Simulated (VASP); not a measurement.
NbSn2S3: single point with PBE

Crystal: NbSn2S3.

```xyz
6
Lattice="6.0299 0.0000 0.0000 -3.0149 5.2220 0.0000 0.0000 0.0000 4.2920" Properties=species:S:1:pos:R:3 pbc="T T T"
Nb    0.0000    0.0000    0.0000
Sn    0.0000    3.4813    0.0000
Sn    3.0149    1.7407    0.0000
S     3.0149    0.0000    2.1460
S    -1.5075    2.6110    2.1460
S     1.5075    2.6110    2.1460
```

The cell was generated, and may not be a known phase.

```json
{
  "Program": "VASP 6.6.1",
  "Task": "single point",
  "Functional": "PBE",
  "Potentials or basis": "VASP PAW PBE potentials, release 64 (Nb_sv, Sn_d, S)",
  "Cutoff": "500 eV",
  "k mesh": "3 × 3 × 4",
  "Occupations": "gaussian, width 0.1 eV",
  "Spin": "collinear spin",
  "Starting moments": "[3.17, 0.01, 0.01, 0.2, 0.2, 0.2] μB",
  "Dipole correction": "no",
  "Further INCAR settings": "ALGO = Normal; EDIFF = 1e-06; NBANDS = 42"
}
```

The pressure is 3.3 GPa. The net moment is 4.28 μB per cell and the site moments are Nb +2.42; Sn +0.02; S +0.14 μB. The valence electrons inside the program's atomic spheres are Nb 10.59; Sn 12.16; S 3.63.

Stress tensor (GPa, compression positive):
```
3.43 0.00 0.00
0.00 3.43 0.00
0.00 0.00 3.12
```

Levels at points of the mesh, in eV from the Fermi level:
Spin up:
```csv
k point,band 29,band 30,band 31,band 32,band 33,band 34,band 35,band 36
"(0.00, 0.00, 0.00)",-0.47,-0.47,-0.27,-0.13,-0.13,0.33,0.64,1.88
"(0.00, 0.00, 0.50)",-0.13,-0.13,-0.12,-0.11,0.69,0.69,1.40,1.55
```
Spin down:
| k point | band 24 | band 25 | band 26 | band 27 | band 28 | band 29 | band 30 | band 31 | band 32 | band 33 |
| --- | --- | --- | --- | --- | --- | --- | --- | --- | --- | --- |
| (0.00, 0.00, 0.00) | -2.43 | -0.79 | -0.79 | -0.61 | -0.12 | 0.14 | 0.14 | 0.17 | 0.71 | 1.68 |
| (0.00, 0.00, 0.50) | -4.09 | 0.02 | 0.22 | 0.22 | 0.37 | 0.37 | 1.43 | 1.72 | 1.72 | 2.39 |

Run time: 2.8 min on 1 thread of Intel Xeon 8481C (shared host), peak memory 0.35 GiB.

Caveat: the k points lie up to 0.40 Å⁻¹ apart; spin-orbit coupling is left out, which moves the levels of the heavy elements.
